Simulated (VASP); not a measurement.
# Al3Cl (Fm-3m) in VASP: notebook

Runs on Al3Cl. Level: PBE. Tasks: relaxation of cell and atoms.

All numbers are computed with VASP 6.6.1; they aren't measurements. Logs are shortened: lines on timing, memory, paths and dates and some standing lists are left out, and cuts for length are marked.

## Step 1: The cell of the first run

It takes space group Fm-3m (No. 225, cubic). The conventional cell has a = 6.600 Å, b = 6.600 Å, c = 6.600 Å, α = 90.00°, β = 90.00°, γ = 90.00°. Al (site symmetry m-3m) has 8 Al at 2.86 Å and 6 Cl at 3.30 Å within 3.8 Å. Within 3.8 Å of Al (site symmetry -43m) lie 10 Al at 2.86 to 3.30 Å and 4 Cl at 2.86 Å. Cl (site symmetry m-3m) has 14 Al at 2.86 to 3.30 Å within 3.8 Å.

## Step 2: Relaxation of cell and atoms, PBE

INCAR

```
ALGO = Normal
EDIFF = 1E-7
EDIFFG = -0.08
ENCUT = 500
GGA = PE
GGA_COMPAT = False
IBRION = 2
ISIF = 3
ISMEAR = 0
LASPH = True
LCHARG = False
LREAL = False
LWAVE = False
NELM = 120
NELMIN = 4
NSW = 36
PREC = Accurate
SIGMA = 0.2
```

KPOINTS

```
k-points
0
Gamma
  5 5 5
```

POSCAR

```
Al3Cl
1.0
    0.0000000000      3.3000000000      3.3000000000
    3.3000000000      0.0000000000      3.3000000000
    3.3000000000      3.3000000000      0.0000000000
Al Cl
3 1
Direct
    0.5000000000      0.5000000000      0.5000000000
    0.2500000000      0.2500000000      0.2500000000
    0.7500000000      0.7500000000      0.7500000000
    0.0000000000      0.0000000000      0.0000000000
```

Potentials or basis: VASP PAW PBE potentials, release 64 (Al, Cl).

On the command line:

```bash
$ cat potpaw_PBE.64/Al/POTCAR potpaw_PBE.64/Cl/POTCAR > POTCAR
$ mpirun -np 1 vasp_std > vasp.out
```

OUTCAR:

```text
EDIFF = 1E-7
   EDIFFG = -0.08
   ENCUT = 500
   GGA = PE
   IBRION = 2
   ISIF = 3
   ISMEAR = 0
   LASPH = True
   LREAL = False
   NELM = 120
   NELMIN = 4
   NSW = 36
   PREC = Accurate

 ion  position               nearest neighbor table
   1  0.500  0.500  0.500-   2 2.86   2 2.86   2 2.86   2 2.86   3 2.86   3 2.86   3 2.86   3 2.86

   2  0.250  0.250  0.250-   4 2.86   4 2.86   4 2.86   1 2.86   4 2.86   1 2.86   1 2.86   1 2.86
                             3 3.30   3 3.30   3 3.30   3 3.30   3 3.30   3 3.30
   3  0.750  0.750  0.750-   1 2.86   1 2.86   1 2.86   1 2.86   4 2.86   4 2.86   4 2.86   4 2.86
                             2 3.30   2 3.30   2 3.30   2 3.30   2 3.30   2 3.30
   4  0.000  0.000  0.000-   3 2.86   3 2.86   3 2.86   2 2.86   3 2.86   2 2.86   2 2.86   2 2.86

  LATTYP: Found a face centered cubic cell.
 ALAT       =     6.6000000000

  Lattice vectors:

 A1 = (   0.0000000000,   3.3000000000,   3.3000000000)
 A2 = (   3.3000000000,   0.0000000000,   3.3000000000)
 A3 = (   3.3000000000,   3.3000000000,   0.0000000000)

Analysis of symmetry for initial positions (statically):
=====================================================================
 Subroutine PRICEL returns:
 Original cell was already a primitive cell.

 Routine SETGRP: Setting up the symmetry group for a
 face centered cubic supercell.

 Subroutine GETGRP returns: Found 48 space group operations
 (whereof 48 operations were pure point group operations)
 out of a pool of 48 trial point group operations.

The static configuration has the point symmetry O_h .

Analysis of symmetry for dynamics (positions and initial velocities):
=====================================================================
 Subroutine PRICEL returns:
 Original cell was already a primitive cell.

 Routine SETGRP: Setting up the symmetry group for a
 face centered cubic supercell.

 Subroutine GETGRP returns: Found 48 space group operations
 (whereof 48 operations were pure point group operations)
 out of a pool of 48 trial point group operations.

The dynamic configuration has the point symmetry O_h .

 Subroutine INISYM returns: Found 48 space group operations
 (whereof 48 operations are pure point group operations),
 and found     1 'primitive' translations

----------------------------------------------------------------------------------------

                                     Primitive cell

  volume of cell :      71.8740

  direct lattice vectors                    reciprocal lattice vectors
     0.000000000  3.300000000  3.300000000    -0.151515152  0.151515152  0.151515152
     3.300000000  0.000000000  3.300000000     0.151515152 -0.151515152  0.151515152
     3.300000000  3.300000000  0.000000000     0.151515152  0.151515152 -0.151515152

  length of vectors
     4.666904756  4.666904756  4.666904756     0.262431941  0.262431941  0.262431941

  position of ions in fractional coordinates (direct lattice)
     0.500000000  0.500000000  0.500000000
     0.250000000  0.250000000  0.250000000
     0.750000000  0.750000000  0.750000000
     0.000000000  0.000000000  0.000000000

  ion indices of the primitive-cell ions
   primitive index   ion index
                 1           1
                 2           2
                 3           3
                 4           4

----------------------------------------------------------------------------------------

 KPOINTS: k-points

Automatic generation of k-mesh.
 Grid dimensions read from file:
 generate k-points for:    5    5    5

 Generating k-lattice:

  Cartesian coordinates                     Fractional coordinates (reciprocal lattice)
    -0.030303030  0.030303030  0.030303030     0.200000000  0.000000000  0.000000000
     0.030303030 -0.030303030  0.030303030     0.000000000  0.200000000  0.000000000
     0.030303030  0.030303030 -0.030303030     0.000000000  0.000000000  0.200000000

  Length of vectors
     0.052486388  0.052486388  0.052486388

  Shift w.r.t. Gamma in fractional coordinates (k-lattice)
     0.000000000  0.000000000  0.000000000

 Subroutine IBZKPT returns following result:
 ===========================================

 Found     10 irreducible k-points:

 Following reciprocal coordinates:
            Coordinates               Weight
  0.000000  0.000000  0.000000      1.000000
  0.200000  0.000000  0.000000      8.000000
  0.400000  0.000000  0.000000      8.000000
  0.200000  0.200000  0.000000      6.000000
  0.400000  0.200000  0.000000     24.000000
 -0.400000  0.200000  0.000000     24.000000
 -0.200000  0.200000  0.000000     12.000000
  0.400000  0.400000  0.000000      6.000000
 -0.400000  0.400000  0.000000     12.000000
 -0.400000  0.400000  0.200000     24.000000
   k-points           NKPTS =     10   k-points in BZ     NKDIM =     10   number of bands    NBANDS=     12
   number of dos      NEDOS =    301   number of ions     NIONS =      4
   total plane-waves  NPLWV =  46656
   dimension x,y,z NGX =    36 NGY =   36 NGZ =   36
[... 36 lines left out ...]
  Fermi-wavevector in a.u.,A,eV,Ry     =   0.992181  1.874950 13.393889  0.984423
  Thomas-Fermi vector in A             =   2.123975
   LORBIT       =      0    0 simple, 1 ext, 2 COOP (PROOUT), +10 PAW based schemes
   GGA     = PE    functional components
   LHFCALC =     F    Hartree Fock is set to
   AEXX    =    0.0000 exact exchange contribution
   IVDW    =     0    specifies the selected vdW correction
   LEPSILON=     F    determine dielectric tensor
   LRPA    =     F    only Hartree local field effects (RPA)
 conjugate gradient relaxation of ions
 non-spin polarized calculation
 Gauss-broadening in eV      SIGMA  =   0.20
  energy-cutoff  :      500.00
  volume of cell :       71.87
 maximum number of plane-waves:      1849
 NGX is ok and might be reduce to    36

--------------------------------------- Ionic step        1  -------------------------------------------

 number of electron      16.0000002 magnetization

 Free energy of the ion-electron system (eV)
  ---------------------------------------------------
  ext. energy  EPLUGINS =         0.00000000
  ---------------------------------------------------
  free energy    TOTEN  =       -12.23777484 eV

  energy without entropy =      -12.20978976  energy(sigma->0) =      -12.22378230

 E-fermi :   6.6504     XC(G=0): -10.0095

 val. band max:        6.5012690525   @ k =   0.2000   0.2000   0.0000
 cond. band min:       6.7533963253   @ k =   0.4000   0.0000   0.0000
 fundamental gap:      0.2521272728
 Fermi energy:         6.6503843120

 k-point     1 :       0.0000    0.0000    0.0000
  band No.  band energies     occupation
      1      -9.8393      2.00000
      2      -0.7629      2.00000
      3       1.7883      2.00000
      4       1.7883      2.00000
      5       1.7883      2.00000
      6       6.4047      1.91761
      7       6.4047      1.91761
      8       6.4047      1.91761
      9       7.0203      0.00891
     10       7.8740      0.00000
     11       7.8740      0.00000
     12       7.8740      0.00000
[... 121 lines left out ...]
 k-point    10 :      -0.4000    0.4000    0.2000
  band No.  band energies     occupation
      1      -9.5743      2.00000
      2      -0.9753      2.00000
      3      -0.0419      2.00000
      4       0.5333      2.00000
      5       3.2267      2.00000
      6       4.3874      2.00000
      7       4.7752      2.00000
      8       6.1034      1.99989
      9       7.8056      0.00000
     10       8.7393      0.00000
     11      11.4333      0.00000
     12      11.6605      0.00000

------------------------ aborting loop because EDIFF is reached ----------------------------------------

  FORCE on cell =-STRESS in cart. coord.  units (eV):
  Direction    XX          YY          ZZ          XY          YZ          ZX
  --------------------------------------------------------------------------------------
  -------------------------------------------------------------------------------------
  Total        1.3772528      1.3772528      1.3772528      0.0000000     -0.0000000     -0.0000000
  in kB       30.7009926     30.7009926     30.7009926      0.0000000     -0.0000000     -0.0000000
  external PRESSURE =      30.7009926 kB  Pullay stress =       0.0000000 kB

 VOLUME and BASIS-vectors are now :
 -----------------------------------------------------------------------------
  energy-cutoff  :      500.00
  volume of cell :       71.87
      direct lattice vectors                 reciprocal lattice vectors
     0.000000000  3.300000000  3.300000000    -0.151515152  0.151515152  0.151515152
     3.300000000  0.000000000  3.300000000     0.151515152 -0.151515152  0.151515152
     3.300000000  3.300000000  0.000000000     0.151515152  0.151515152 -0.151515152

 POSITION                                       TOTAL-FORCE (eV/Angst)
 -----------------------------------------------------------------------------------
      3.30000      3.30000      3.30000         0.000000     -0.000000     -0.000000
      1.65000      1.65000      1.65000         0.000000      0.000000      0.000000
      4.95000      4.95000      4.95000        -0.000000     -0.000000     -0.000000
      0.00000      0.00000      0.00000         0.000000     -0.000000     -0.000000
 -----------------------------------------------------------------------------------
    total drift:                               -0.000000      0.000000      0.000000

  FREE ENERGIE OF THE ION-ELECTRON SYSTEM (eV)
  ---------------------------------------------------
  free  energy   TOTEN  =       -12.2377748378 eV

  energy  without entropy=      -12.2097897570  energy(sigma->0) =      -12.22378230

--------------------------------------- Ionic step        2  -------------------------------------------

 number of electron      15.9999999 magnetization

 Free energy of the ion-electron system (eV)
  ---------------------------------------------------
  ext. energy  EPLUGINS =         0.00000000
  ---------------------------------------------------
  free energy    TOTEN  =       -12.27785777 eV

  energy without entropy =      -12.23246237  energy(sigma->0) =      -12.25516007

 E-fermi :   6.1206     XC(G=0):  -9.8171

 val. band max:        6.0922708108   @ k =   0.4000   0.0000   0.0000
 cond. band min:       6.2122175568   @ k =   0.2000   0.0000   0.0000
 fundamental gap:      0.1199467460
 Fermi energy:         6.1205652009

 k-point     1 :       0.0000    0.0000    0.0000
  band No.  band energies     occupation
      1     -10.1142      2.00000
      2      -1.1588      2.00000
      3       1.4823      2.00000
      4       1.4823      2.00000
      5       1.4823      2.00000
      6       6.0062      1.58117
      7       6.0062      1.58117
      8       6.0062      1.58117
      9       6.2753      0.27377
     10       7.3510      0.00000
     11       7.3510      0.00000
     12       7.3510      0.00000
[... 121 lines left out ...]
 k-point    10 :      -0.4000    0.4000    0.2000
  band No.  band energies     occupation
      1      -9.8901      2.00000
      2      -1.2007      2.00000
      3      -0.2805      2.00000
      4       0.2746      2.00000
      5       2.7954      2.00000
      6       3.9166      2.00000
      7       4.2557      2.00000
      8       5.5717      1.99990
      9       7.2748      0.00000
     10       8.1930      0.00000
     11      10.7899      0.00000
     12      10.9516      0.00000

------------------------ aborting loop because EDIFF is reached ----------------------------------------

  FORCE on cell =-STRESS in cart. coord.  units (eV):
  Direction    XX          YY          ZZ          XY          YZ          ZX
  --------------------------------------------------------------------------------------
  -------------------------------------------------------------------------------------
  Total        0.3007331      0.3007331      0.3007331     -0.0000000      0.0000000     -0.0000000
  in kB        6.3805206      6.3805206      6.3805206     -0.0000000      0.0000000     -0.0000000
  external PRESSURE =       6.3805206 kB  Pullay stress =       0.0000000 kB

 VOLUME and BASIS-vectors are now :
 -----------------------------------------------------------------------------
  energy-cutoff  :      500.00
  volume of cell :       75.52
      direct lattice vectors                 reciprocal lattice vectors
     0.000000000  3.354814921  3.354814921    -0.149039518  0.149039518  0.149039518
     3.354814921 -0.000000000  3.354814921     0.149039518 -0.149039518  0.149039518
     3.354814921  3.354814921  0.000000000     0.149039518  0.149039518 -0.149039518

 POSITION                                       TOTAL-FORCE (eV/Angst)
 -----------------------------------------------------------------------------------
      3.35481      3.35481      3.35481        -0.000000      0.000000     -0.000000
      1.67741      1.67741      1.67741        -0.000000     -0.000000     -0.000000
      5.03222      5.03222      5.03222         0.000000      0.000000      0.000000
      0.00000      3.35481      3.35481        -0.000000      0.000000     -0.000000
 -----------------------------------------------------------------------------------
    total drift:                               -0.000000     -0.000000      0.000000

  FREE ENERGIE OF THE ION-ELECTRON SYSTEM (eV)
  ---------------------------------------------------
  free  energy   TOTEN  =       -12.2778577677 eV

  energy  without entropy=      -12.2324623711  energy(sigma->0) =      -12.25516007

 reached required accuracy - stopping structural energy minimisation
```

Wall time 20 s (1 thread of Intel Xeon (Emerald Rapids), shared host); peak memory 0.2 GiB.

What came out:

* Free energy: -12.2779 eV
* Relaxed volume: 18.88 Å³/atom
* Relaxed cell: a = 4.744 Å, b = 4.744 Å, c = 4.744 Å, α = 60.00°, β = 60.00°, γ = 60.00°
* Space group after relaxing (to 0.1 Å): Fm-3m (No. 225)
* Energy gained by relaxing: 10.0 meV/atom
* Ionic steps: 2
* Pressure after relaxing: 0.6 GPa
* Band gap on the k mesh: zero (bands 8 and 9 overlap by 0.46 eV)

The path:
| step | energy change (eV) | largest force (eV/Å) | pressure (GPa) | volume (Å³) |
| --- | --- | --- | --- | --- |
| 1 | 0.0000 | 0.0000 | 3.07 | 71.87 |
| 2 | -0.0401 | 0.0000 | 0.64 | 75.52 |

Final structure:
```xyz
4
Lattice="0.0000 3.3548 3.3548 3.3548 0.0000 3.3548 3.3548 3.3548 0.0000" Properties=species:S:1:pos:R:3 pbc="T T T"
Al    3.3548    3.3548    3.3548
Al    1.6774    1.6774    1.6774
Al    5.0322    5.0322    5.0322
Cl    0.0000    3.3548    3.3548
```

[end of part 1 of 2]

The gap in the log of VASP goes by the Fermi energy; the results here count the filled bands.